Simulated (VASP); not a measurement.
Input of a VASP 6.6.1 run:

INCAR

```
SYSTEM = HBr
ALGO = Normal ; EDIFF = 1E-6
ENCUT = 400 ; GGA = CA
GGA_COMPAT = .False. ; ISIF = 2
ISMEAR = -1 ; LASPH = .True.
LCHARG = .True. ; LELF = .True.
LREAL = .False. ; LVHAR = .True.
LWAVE = .False. ; NBANDS = 16
NELM = 120 ; PREC = Accurate
SIGMA = 0.08
```

File KPOINTS:

```
k-points
0
Gamma
  5 5 4
  0 0 0
```

The input POSCAR:

```
HBr
1.0
    3.0600000000     -2.7200000000      0.0000000000
    3.0600000000      2.7200000000      0.0000000000
    0.0000000000      0.0000000000      5.6140000000
H Br
2 2
Direct
    0.9464378676      0.0642121324      0.1788819024
    0.0741314338      0.9104920956      0.6878868899
    0.7502746732      0.2490893791      0.0010199501
    0.2494657271      0.7512296977      0.4988694336
```

Potentials or basis: VASP PAW LDA potentials, release 64 (H, Br).

Launch:

```console
$ cat potpaw_LDA.64/H/POTCAR potpaw_LDA.64/Br/POTCAR > POTCAR
$ mpirun -np 1 vasp_std > vasp.out
```

Predict the pressure.

0.1 GPa.

What does it give for the largest force?

1.539 eV/Å.

Predict the band gap on the k mesh.

4.23 eV.

Forces in eV/Å, atoms in the order of the input:
```
H    0.004 -0.386  0.451
H   -0.040  1.061  1.113
Br  -0.012  0.262 -0.409
Br   0.048 -0.937 -1.156
```

Caveat: forces of over 1 eV/Å act on the atoms, so gaps and moduli don't describe the material at rest. LDA gaps usually lie below the measured ones, often by a third to a half.

Timing: the LDA single point behind this (4 atoms in its input) took 31 s on one MPI rank of Intel Xeon (Emerald Rapids). The host was shared with other jobs, which can slow a run.
